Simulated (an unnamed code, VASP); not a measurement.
**Hf5Te in VASP and in the unnamed code**

```
CELL_PARAMETERS angstrom
6.80389 0.00000 0.00000
0.00000 6.80389 0.00000
0.00000 0.00000 3.39767
ATOMIC_POSITIONS crystal
Hf 0.74549 0.74549 0.50000
Hf 0.25451 0.25451 0.50000
Hf 0.25451 0.74549 0.50000
Hf 0.74549 0.25451 0.50000
Hf 0.50000 0.50000 0.00000
Te 0.00000 0.00000 0.00000
```

Alike in both runs: task relaxation of cell and atoms; functional PBE; k mesh 4 × 4 × 6; occupations gaussian, width 0.1 eV; no spin polarisation.

|  | VASP | unnamed code |
| --- | --- | --- |
| version | VASP 6.6.1 | unnamed code |
| potentials or method | VASP PAW PBE potentials, release 64 (Hf_pv, Te) | scalar-relativistic, plane waves, PAW |
| plane-wave cutoff (eV) | 600 | 420 |
| valence electrons in the cell | 56 | 146 |

|  | VASP | unnamed code | unnamed code less VASP |
| --- | --- | --- | --- |
| gap on the k mesh at the Fermi level, each at its own relaxed structure (eV) | none | none | - |
| relaxed volume (Å³/atom) | 26.01 | 26.12 | +0.113 |
| relaxed length of the cell vector where the two differ most in proportion (Å) | 3.362 | 3.367 | +0.0053 |

A gap of «none» marks a metal or a gap that the smearing closes. VASP's potentials hold 56 valence electrons a cell and the unnamed code's 146, so a difference there can come from the potentials and not from the codes.

Spin-orbit coupling is off throughout.

Cost of the runs:

- unnamed code: 103 s of wall time on 1 thread of an Intel Xeon at 2.7 GHz, started by `dft run input.yaml --threads 1 --pin off --max-ram 2560MiB --backend cpu --events-out ev --progress --plain --runs-dir out`.

Each time is that of a single run on a host shared with other jobs, which can slow it. The unnamed code's time covers its whole relaxation, of 4 steps. The unnamed code was a development build. These times show the scale of the cost.
